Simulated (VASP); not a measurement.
# AlBAs2: single point with PBE

Crystal: AlBAs2.

```xyz
4
Lattice="3.6831 0.0000 0.0000 0.0000 3.6831 0.0000 0.0000 0.0000 5.4511" Properties=species:S:1:pos:R:3 pbc="T T T"
Al    1.8416    1.8416    2.7256
B     0.0000    0.0000    0.0000
As    0.0000    1.8416    1.1553
As    1.8416    0.0000    4.2958
```

```yaml
Program: VASP 6.6.1
Task: single point
Functional: PBE
Potentials_or_basis: VASP PAW PBE potentials, release 64 (Al, B, As)
Cutoff: 500 eV
k_mesh: 6 × 6 × 4
Occupations: gaussian, width 0.1 eV
Spin: no spin polarisation
Dipole_correction: no
Further_INCAR_settings: ALGO = Normal; EDIFF = 1e-06; NBANDS = 16
```

- Pressure: 0.3 GPa
- Largest force: 0.019 eV/Å
- Band gap on the k mesh: 0.63 eV (least direct gap 0.73 eV)

Forces on the atoms (eV/Å):
```
Al   0.000  0.000  0.000
B    0.000  0.000  0.000
As   0.000  0.000 -0.019
As   0.000  0.000  0.019
```

Levels at points of the mesh, in eV from the valence-band top:
```csv
k point,band 4,band 5,band 6,band 7,band 8,band 9,band 10,band 11,band 12,band 13
"(0.00, 0.00, 0.00)",-3.51,-3.51,-0.48,0.00,0.00,0.73,0.74,2.95,3.23,3.24
"(0.50, 0.00, 0.00)",-5.14,-4.65,-3.86,-2.51,-0.71,1.95,3.68,4.09,4.93,5.39
"(0.50, 0.50, 0.00)",-6.09,-3.83,-3.50,-3.50,-2.85,0.89,0.89,1.25,1.45,8.60
"(0.00, 0.00, 0.50)",-3.97,-3.20,-3.20,-1.05,-1.05,1.12,1.52,3.35,4.27,5.30
"(0.50, 0.00, 0.50)",-6.92,-2.45,-1.78,-1.72,-0.62,0.63,2.21,3.35,4.09,4.27
"(0.50, 0.50, 0.50)",-5.39,-4.49,-4.44,-4.15,-4.15,3.88,3.88,4.02,5.13,5.23
```

Wall time 37 s on 1 thread of Intel(R) Xeon(R) Processor (Emerald Rapids), on a shared host, peak memory 0.19 GiB.

Caveat: semilocal functionals underestimate gaps, and a narrow one can read as zero. A k mesh can miss the band edges.
